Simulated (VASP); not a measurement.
Input of a VASP 6.6.1 run:

The input INCAR:

```
SYSTEM = HfS2
ALGO     = Normal         ! electronic algorithm
DIPOL    = 0.5 0.5 0.394
EDIFF    = 1E-6           ! SCF threshold, eV
ENCUT    = 400            ! plane-wave cutoff, eV
GGA      = PE             ! functional
GGA_COMPAT= .False.      
IDIPOL   = 3            
ISIF     = 2              ! what is computed and relaxed
ISMEAR   = 0              ! smearing method
IVDW     = 12             ! dispersion correction
LASPH    = .True.         ! aspherical terms in the spheres
LCHARG   = .False.        ! write CHGCAR
LDIPOL   = .True.       
LREAL    = .False.        ! projectors in reciprocal space
LWAVE    = .False.        ! write WAVECAR
NBANDS   = 31             ! bands
NELM     = 120            ! most SCF steps
NELMDL   = -8           
PREC     = Accurate       ! precision mode
SIGMA    = 0.05           ! smearing width, eV
```

Contents of KPOINTS:

```
k-points
0
Gamma
  9 9 1
  0 0 0
```

Contents of POSCAR:

```
HfS2
1.0
    3.5128934841      0.0000000000      0.0000000000
   -1.7564467420      3.0422549980      0.0000000000
    0.0000000000      0.0000000000     23.7800055564
Hf S
2 4
Direct
    0.0000000000      0.0000000000      0.2552565169
    1.3333333333      0.6666666667      0.5328007236
    0.3333333333      0.6666666667      0.3212784270
    0.3333333333      0.6666666667      0.1892346068
    1.0000000000      0.0000000000      0.5988226337
    1.0000000000      0.0000000000      0.4667788135
```

Potentials or basis: VASP PAW PBE potentials, release 64 (Hf_pv, S).

The run is started by

```console
$ cat potpaw_PBE.64/Hf_pv/POTCAR potpaw_PBE.64/S/POTCAR > POTCAR
$ mpirun -np 1 vasp_std > vasp.out
```

Q: Estimate the dispersion energy per atom.

A: -0.272 eV.

Q: What does it give for the band gap on the k mesh?

A: 0.90 eV (least direct gap 1.29 eV).

Q: Predict the largest force.

A: 0.074 eV/Å.

Forces in eV/Å, atoms in the order of the input:
```
Hf   0.000  0.000  0.045
Hf   0.000  0.000 -0.045
S    0.000  0.000 -0.014
S    0.000  0.000  0.074
S    0.000  0.000 -0.074
S    0.000  0.000  0.014
```

Caveat: the cell differs from its parent crystal (layers slid over each other); spin-orbit coupling is left out, which moves the levels of the heavy elements.

The PBE+D3(BJ) single point behind this (6 atoms in its input) took 84 s on one MPI rank of Intel Xeon (Emerald Rapids). The host was shared with other jobs, which can slow a run.
